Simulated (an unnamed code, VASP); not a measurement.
## One calculation of TeAs2, two programs

INCAR

```
SYSTEM = TeAs2
PREC = Accurate ; ENCUT = 520
EDIFF = 1E-6 ; ISMEAR = -1
SIGMA = 0.2 ; LREAL = .False.
LASPH = .True. ; NELM = 80
ALGO = Normal ; ISIF = 2
LWAVE = .False. ; LCHARG = .False.
GGA = PS ; NBANDS = 25
```

KPOINTS

```
regular mesh
0
Gamma
  8 8 8
  0 0 0
```

The input POSCAR:

```
TeAs2
1.0
   -3.5564540000      3.5564540000      2.9405160000
    3.5564540000     -3.5564540000      2.9405160000
    3.5564540000      3.5564540000     -2.9405160000
Te As
2 4
Direct
    0.7500000000      0.2500000000      0.5000000000
    0.0000000000      0.0000000000      0.0000000000
    0.3750000000      0.6250000000      0.2500000000
    0.3750000000      0.1250000000      0.7500000000
    0.3750000000      0.6250000000      0.7500000000
    0.8750000000      0.6250000000      0.2500000000
```

Input for the unnamed code:

```yaml
crystal:
  lattice:
    - [-3.556454, 3.556454, 2.940516]
    - [3.556454, -3.556454, 2.940516]
    - [3.556454, 3.556454, -2.940516]
  atoms:
    - { symbol: Te, position: [0.75, 0.25, 0.5] }
    - { symbol: Te, position: [0.0, 0.0, 0.0] }
    - { symbol: As, position: [0.375, 0.625, 0.25] }
    - { symbol: As, position: [0.375, 0.125, 0.75] }
    - { symbol: As, position: [0.375, 0.625, 0.75] }
    - { symbol: As, position: [0.875, 0.625, 0.25] }
basis:
  ecutwfc: 420
kpoints:
  mp_grid: { grid: [8, 8, 8] }
hamiltonian:
  xc: pbesol
scf:
  occupations: { method: fermi_dirac, width: 0.2 }
output:
  forces: true
  stress: true
  eigenvalues: true
```

Alike in both runs: task single point; functional PBEsol; k mesh 8 × 8 × 8; occupations fermi-dirac, width 0.2 eV; no spin polarisation.

|  | VASP | unnamed code |
| --- | --- | --- |
| version | VASP 6.6.1 | unnamed code |
| potentials or method | VASP PAW PBE potentials, release 64 (Te, As) | scalar-relativistic, plane waves, PAW |
| plane-wave cutoff (eV) | 520 | 420 |
| valence electrons in the cell | 32 | 92 |

```tsv
	VASP	unnamed code	unnamed code less VASP
gap on the k mesh at the Fermi level (eV)	none	none	-
pressure (GPa)	-3.5	-3.6	-0.10
traceless stress, the component that is largest in VASP (GPa)	-0.97	-1.02	-0.051
```

VASP's potentials were made for PBE, not for PBEsol. A gap of «none» marks a metal or a gap that the smearing closes. VASP's potentials hold 32 valence electrons a cell and the unnamed code's 92, so a difference there can come from the potentials and not from the codes.

Spin-orbit coupling is off throughout.

How long it took:

|  | unnamed code | VASP |
| --- | --- | --- |
| wall time | 9.5 s | not given |
| run on | 1 thread | 1 core |
| processor | AMD EPYC 9R45 (Zen 5) | Intel Xeon 8259CL |
| launch command | `dft run input.yaml --threads 1 --pin off --max-ram 2560MiB --backend cpu --events-out ev --progress --plain --runs-dir out` | `mpirun -np 1 vasp_std > vasp.out` |

Each time is that of a single run on a shared host, so it is rough. A time includes anything else that the run computed. The unnamed code was a development build.
